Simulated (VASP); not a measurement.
A run of VASP 6.6.1 is set up as follows.

File INCAR:

```
SYSTEM = Zn3SnO
PREC     = Accurate       ! precision mode
ENCUT    = 600            ! plane-wave cutoff, eV
EDIFF    = 1E-8           ! SCF threshold, eV
ISMEAR   = -1             ! smearing method
SIGMA    = 0.15           ! smearing width, eV
LREAL    = .False.        ! projectors in reciprocal space
LASPH    = .True.         ! aspherical terms in the spheres
NELM     = 120            ! most SCF steps
ALGO     = Normal         ! electronic algorithm
ISIF     = 3              ! what is computed and relaxed
LWAVE    = .False.        ! write WAVECAR
LCHARG   = .False.        ! write CHGCAR
GGA      = PE             ! functional
IBRION   = 6              ! ionic algorithm
NFREE    = 2            
POTIM    = 0.015          ! step
NSW      = 1              ! ionic steps
GGA_COMPAT= .False.      
KPAR     = 4
```

Contents of KPOINTS:

```
Automatic mesh
0
Gamma
  8 8 8
  0 0 0
```

The input POSCAR:

```
Zn3SnO
1.0
    4.3617000000      0.0000000000      0.0000000000
    0.0000000000      4.3617000000      0.0000000000
    0.0000000000      0.0000000000      4.3617000000
Sn O Zn
1 1 3
Direct
    0.0000000000      0.0000000000      0.0000000000
    0.5000000000      0.5000000000      0.5000000000
    0.5000000000      0.5000000000      0.0000000000
    0.5000000000      0.0000000000      0.5000000000
    0.0000000000      0.5000000000      0.5000000000
```

Potentials or basis: VASP PAW PBE potentials, release 64 (Sn_d, O, Zn).

The run is started by

```bash
$ cat potpaw_PBE.64/Sn_d/POTCAR potpaw_PBE.64/O/POTCAR potpaw_PBE.64/Zn/POTCAR > POTCAR
$ mpirun -np 4 vasp_std > vasp.out
```

Problem. Predict the elastic constants C11, C12, C44.

Solution. 50, 82, -23 GPa.

Problem. What does it give for the Voigt bulk modulus?

Solution. 71 GPa.

Problem. Estimate the most unstable mode.

Solution. 131i cm⁻¹.

Clamped-ion elastic tensor (GPa):
```
 50  82  82   0   0   0
 82  50  82   0   0   0
 82  82  50   0   0   0
  0   0   0 -23   0   0
  0   0   0   0 -23   0
  0   0   0   0   0 -23
```

Caveat: some modes are imaginary; the elastic tensor has a negative eigenvalue, so either the cell is unstable as it stands or the mesh is too thin.

Run time: the PBE elastic-constant run behind this (5 atoms in its input) took 12 min of wall time on 4 MPI ranks of AMD EPYC 9R45 (Zen 5). The host was shared, so the time is rough.
